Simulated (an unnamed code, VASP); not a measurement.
## MnS: VASP beside the unnamed code

```xyz
2
Lattice="0.0000 2.6045 2.6045 2.6045 0.0000 2.6045 2.6045 2.6045 0.0000" Properties=species:S:1:pos:R:3 pbc="T T T"
Mn    0.0000    0.0000    0.0000
S     2.6045    2.6045    2.6045
```

Alike in both runs: task relaxation of cell and atoms; functional RPBE; dispersion D3(BJ); k mesh 9 × 9 × 9; occupations fermi-dirac, width 0.05 eV; collinear spin.

|  | VASP | unnamed code |
| --- | --- | --- |
| version | VASP 6.6.1 | unnamed code |
| potentials or method | VASP PAW PBE potentials, release 64 (Mn_pv, S) | unnamed-code PAW |
| plane-wave cutoff (eV) | 600 | 420 |
| valence electrons in the cell | 19 | 21 |

The unnamed code gave:

| Item | Value |
| --- | --- |
| net moment per atom (μB) | 2.21 |
| size of the moment on the site where the two differ most (μB) | 3.96 |
| relaxed volume (Å³/atom) | 15.79 |
| relaxed length of the cell vector where the two differ most in proportion (Å) | 3.548 |

What did VASP give for the same quantities?

net moment per atom (μB): 1.89; size of the moment on the site where the two differ most (μB): 3.53; relaxed volume (Å³/atom): 13.47; relaxed length of the cell vector where the two differ most in proportion (Å): 3.365.

The net moments are unlike, so the other rows may belong to different states. VASP's potentials were made for PBE, not for RPBE. Site moments also hang on the region over which each program counts them. VASP's potentials hold 19 valence electrons a cell and the unnamed code's 21, so a difference there can come from the potentials and not from the codes.

Noted on VASP's run: the volume moved by over 15 %. Noted on the unnamed code's run: the plane-wave basis is chosen anew once the cell has moved, so the energies of steps on either side of that aren't comparable.

How long it took:

|  | VASP | unnamed code |
| --- | --- | --- |
| wall time | not given | 18 s |
| run on | 1 core | 2 threads |
| processor | AMD EPYC 9R45 (Zen 5) | Arm Neoverse V1 |
| launch command | `mpirun -np 1 vasp_std > vasp.out` | `dft run input.yaml --threads 2 --pin off --max-ram 5632MiB --backend cpu --events-out ev --progress --plain --runs-dir out` |

Each time is that of a single run on a host shared with other jobs, which can slow it. The unnamed code's time covers its whole relaxation, of 12 steps. The unnamed code was a development build. These times show the scale of the cost.
